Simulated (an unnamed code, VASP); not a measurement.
# Two plane-wave programs on Hf3Si2O

```
CELL_PARAMETERS angstrom
5.30315 0.00000 0.00000
-2.65158 4.59266 0.00000
0.00000 0.00000 4.27811
ATOMIC_POSITIONS crystal
Hf 0.50000 0.00000 0.50000
Hf 0.00000 0.50000 0.50000
Hf 0.50000 0.50000 0.50000
Si 0.33333 0.66667 0.00000
Si 0.66667 0.33333 0.00000
O 0.00000 0.00000 0.00000
```

Change from the starting cell: species swapped into the PrCo3Ni2 type (P6/mmm, No. 191).

Alike in both runs: task single point; functional PBE; k mesh 6 × 6 × 4; occupations gaussian, width 0.1 eV; no spin polarisation.

|  | VASP | unnamed code |
| --- | --- | --- |
| version | VASP 6.6.1 | unnamed code |
| potentials or method | VASP PAW PBE potentials, release 64 (Hf_pv, Si, O) | scalar-relativistic, plane waves, PAW |
| plane-wave cutoff (eV) | 520 | 420 |
| valence electrons in the cell | 44 | 92 |

The unnamed code gave:

```
gap on the k mesh at the Fermi level (eV)                     : none
pressure (GPa)                                                : 24.5
traceless stress, the component that is largest in VASP (GPa) : -5.02
```

What did VASP give for the same quantities?

gap on the k mesh at the Fermi level (eV): none; pressure (GPa): 24.4; traceless stress, the component that is largest in VASP (GPa): -4.62.

A gap of «none» marks a metal or a gap that the smearing closes. With one functional, cell and mesh, what is left measures potentials, basis and numerics. VASP's potentials hold 44 valence electrons a cell and the unnamed code's 92, so a difference there can come from the potentials and not from the codes.

The k mesh is coarse, so the values compare programs but aren't converged. Spin-orbit coupling is off throughout.

How long it took:

|  | VASP | unnamed code |
| --- | --- | --- |
| wall time | not given | 16 s |
| run on | 1 core | 1 thread |
| processor | Intel Xeon 6975P-C (Granite Rapids) | Intel Xeon at 2.5 GHz (Skylake/Cascade Lake) |
| launch command | `mpirun -np 1 vasp_std > vasp.out` | `dft run input.yaml --threads 1 --pin off --max-ram 2560MiB --backend cpu --events-out ev --progress --plain --runs-dir out` |

Each time is that of a single run on a host shared with other jobs, which can slow it. A run may also have computed things that aren't shown. The unnamed code was a development build.
